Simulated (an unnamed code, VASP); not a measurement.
**KPt in VASP and in the unnamed code**

The input POSCAR:

```
KPt
1.0
    3.6537715897      0.0000000000      0.0000000000
    0.0000000000      3.6537715897      0.0000000000
    0.0000000000      0.0000000000      3.6537715897
K Pt
1 1
Direct
    0.0000000000      0.0000000000      0.0000000000
    0.5000000000      0.5000000000      0.5000000000
```

The input INCAR.step1:

```
SYSTEM = KPt
PREC = Accurate ; ENCUT = 520
ISMEAR = -1 ; SIGMA = 0.05
LREAL = .False. ; LASPH = .True.
NELM = 150 ; LNONCOLLINEAR = .True.
MAGMOM = 0 0 0 0 0 0 ; LSORBIT = .True.
GGA_COMPAT = .False. ; LMAXMIX = 4
NBANDS = 31 ; GGA = PE
ALGO = Normal ; EDIFF = 1E-4
LWAVE = .True. ; LCHARG = .False.
```

Contents of INCAR.step2:

```
SYSTEM = KPt
PREC = Accurate ; ENCUT = 520
EDIFF = 1E-6 ; ISMEAR = -1
SIGMA = 0.05 ; LREAL = .False.
LASPH = .True. ; NELM = 150
ALGO = Normal ; ISIF = 2
LWAVE = .False. ; LCHARG = .False.
LNONCOLLINEAR = .True. ; MAGMOM = 0 0 0 0 0 0
LORBIT = 11 ; LSORBIT = .True.
GGA_COMPAT = .False. ; LORBMOM = .True.
LMAXMIX = 4 ; METAGGA = R2SCAN
LMIXTAU = .True. ; NBANDS = 31
ISTART = 1
```

File KPOINTS:

```
regular mesh
0
Gamma
  10 10 10
  0 0 0
```

Input for the unnamed code:

```yaml
crystal:
  lattice:
    - [3.6537715897, 0.0, 0.0]
    - [0.0, 3.6537715897, 0.0]
    - [0.0, 0.0, 3.6537715897]
  atoms:
    - { symbol: K, position: [0.0, 0.0, 0.0] }
    - { symbol: Pt, position: [0.5, 0.5, 0.5] }
kpoints:
  mp_grid: { grid: [10, 10, 10] }
  band_path:
    path:
      - [0.0, 0.0, 0.0]
      - [0.0, 0.5, 0.0]
      - [0.5, 0.5, 0.0]
      - [0.0, 0.0, 0.0]
      - [0.5, 0.5, 0.5]
      - [0.0, 0.5, 0.0]
      - [0.5, 0.5, 0.5]
      - [0.5, 0.5, 0.0]
    npoints: 8
scf:
  occupations: { method: fermi_dirac, width: 0.05 }
hamiltonian:
  xc: r2scan
  pseudopotentials: { kind: paw_fr }
output:
  forces: true
  stress: true
  eigenvalues: true
magnetization:
  noncollinear: true
  spin_orbit: true
```

Alike in both runs: task single point; functional r2SCAN; k mesh 10 × 10 × 10; occupations fermi-dirac, width 0.05 eV; non-collinear spin, spin-orbit coupling.

|  | VASP | unnamed code |
| --- | --- | --- |
| version | VASP 6.6.1 | unnamed code |
| potentials or method | VASP PAW PBE potentials, release 64 (K_sv, Pt) | PAW with the unnamed code's default frozen-core files, fully relativistic files with spin-orbit coupling |
| plane-wave cutoff (eV) | 520 | 500 |
| valence electrons in the cell | 19 | 27 |

VASP gave:

| Quantity | Value |
| --- | --- |
| pressure (GPa) | 0.6 |

Which values does the unnamed code return?

Pressure (GPa): 0.4.

VASP's potentials were made for PBE, not for r2SCAN. VASP's potentials hold 19 valence electrons a cell and the unnamed code's 27, so a difference there can come from the potentials and not from the codes.

Time and hardware:

- unnamed code: 65 s of wall time on 1 thread of an Arm Neoverse V1, started by `dft run input.yaml --threads 1 --pin off --max-ram 2048MiB --backend cpu --events-out ev --progress --plain --runs-dir out`.

Each run was timed once on a shared host, so it is rough. A time includes anything else that the run computed. The unnamed code was a development build.
